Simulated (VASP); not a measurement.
AsS5:

```xyz
6
Lattice="0.0000 3.7806 3.7806 3.7806 0.0000 3.7806 3.7806 3.7806 0.0000" Properties=species:S:1:pos:R:3 pbc="T T T"
As    0.0000    0.0000    0.0000
S     4.6084    2.9528    2.9528
S     2.9528    4.6084    2.9528
S     1.8903    1.8903    1.8903
S     2.9528    2.9528    4.6084
S     4.6084    4.6084    4.6084
```

```yaml
Program: VASP 6.6.1
Task: relaxation of cell and atoms
Functional: PBE
Potentials_or_basis: VASP PAW PBE potentials, release 64 (As, S)
Cutoff: 500 eV
k_mesh: 8 × 8 × 8
Occupations: gaussian, width 0.1 eV
Spin: no spin polarisation
```

At the start: pressure -0.5 GPa; volume 18.01 Å³/atom.

Question: How do energy, volume and symmetry change on relaxing?

Answer: Over 8 steps the energy falls by 8.5 meV/atom and the volume is 17.34 Å³/atom (-3.7 %); space group F-43m (No. 216, to 0.05 Å).

Step by step:
```
step  energy change (eV)  largest force (eV/Å)  pressure (GPa)  volume (Å³)
   1              0.0000                0.3856           -0.48       108.07
   2             -0.0256                0.2248           -0.69       107.23
   3             -0.0476                0.0791           -0.82       105.09
   4             -0.0477                0.0617           -0.83       105.25
   5             -0.0487                0.0172            0.70       102.91
   6             -0.0509                0.0187           -0.01       103.96
   7             -0.0510                0.0110           -0.01       104.01
   8             -0.0510                0.0027            0.00       104.05
```

Final structure:
```
As S
1.0
     0.00000    3.73313    3.73313
     3.73313    0.00000    3.73313
     3.73313    3.73313    0.00000
As S
1 5
Direct
  0.00000 0.00000 0.00000
  0.15742 0.61419 0.61419
  0.61419 0.15742 0.61419
  0.25000 0.25000 0.25000
  0.61419 0.61419 0.15742
  0.61419 0.61419 0.61419
```

Time and hardware: the PBE cell relaxation behind this (6 atoms in its input) took 5.8 min on one MPI rank of Intel Xeon 6975P-C. The command was `mpirun -np 1 vasp_std > vasp.out`. The host was shared, so the time is rough.
